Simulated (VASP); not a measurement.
Wanted: the native input for a VASP 6.6.1 run.

* Task: relaxation of the atoms
* Functional: revPBE
* Dispersion: D3(BJ)
* Potentials or basis: VASP PAW PBE potentials, release 64 (Hf_pv, Si, C)
* Cutoff: 520 eV
* k mesh: 12 × 12 × 1
* Occupations: methfessel-paxton, width 0.1 eV
* Spin: no spin polarisation
* Dipole correction: yes
* Atoms held fixed (from 0): [0]
* Further INCAR settings: ALGO = Normal; EDIFF = 1e-07; NELMDL = -8; IBRION = 2; EDIFFG = -0.02; NSW = 80

The structure of Hf3SiC (an interface model) lies in POSCAR:

```
Hf3SiC
1.0
    3.0962195318      0.0000000000      0.0000000000
   -1.5481097659      2.6814047703      0.0000000000
    0.0000000000      0.0000000000     21.8999602801
Hf Si C
3 1 1
Selective dynamics
Direct
    0.6666666667      0.3333333333      0.3196352829  F F F
    0.3333333333      0.6666666667      0.4303486848  T T T
    0.6666666667      0.3333333333      0.5539305500  T T T
    0.0000000000      1.0000000000      0.6559420075  T T T
    0.6666666667      0.3333333333      0.6636898740  T T T
```

One way to write it, as run:

INCAR

```
SYSTEM = Hf3SiC
PREC = Accurate
ENCUT = 520
EDIFF = 1E-7
ISMEAR = 1
SIGMA = 0.1
LREAL = .False.
LASPH = .True.
NELM = 120
ALGO = Normal
ISIF = 2
LWAVE = .False.
LCHARG = .False.
LDIPOL = .True.
IDIPOL = 3
DIPOL = 0.5 0.5 0.525
GGA = RE
IVDW = 12
IBRION = 2
NSW = 80
EDIFFG = -0.02
GGA_COMPAT = .False.
NELMIN = 4
NELMDL = -8
```

KPOINTS

```
regular mesh
0
Gamma
  12 12 1
  0 0 0
```

Potentials or basis: VASP PAW PBE potentials, release 64 (Hf_pv, Si, C).

Run with:

```sh
$ cat potpaw_PBE.64/Hf_pv/POTCAR potpaw_PBE.64/Si/POTCAR potpaw_PBE.64/C/POTCAR > POTCAR
$ mpirun -np 1 vasp_std > vasp.out
```

Results of the run:

| Item | Value |
| --- | --- |
| Energy gained by relaxing | 0.0 meV/atom |
| Ionic steps | 3 |
| Band gap on the k mesh | zero (bands 19 and 20 overlap by 1.25 eV) |
| Dispersion energy per atom | -0.563 eV |

Caveat: spin-orbit coupling is left out, which moves the levels of the heavy elements.

It took 11 min on 1 thread of Intel Xeon 8259CL, with other jobs on the host, peak memory 0.37 GiB.
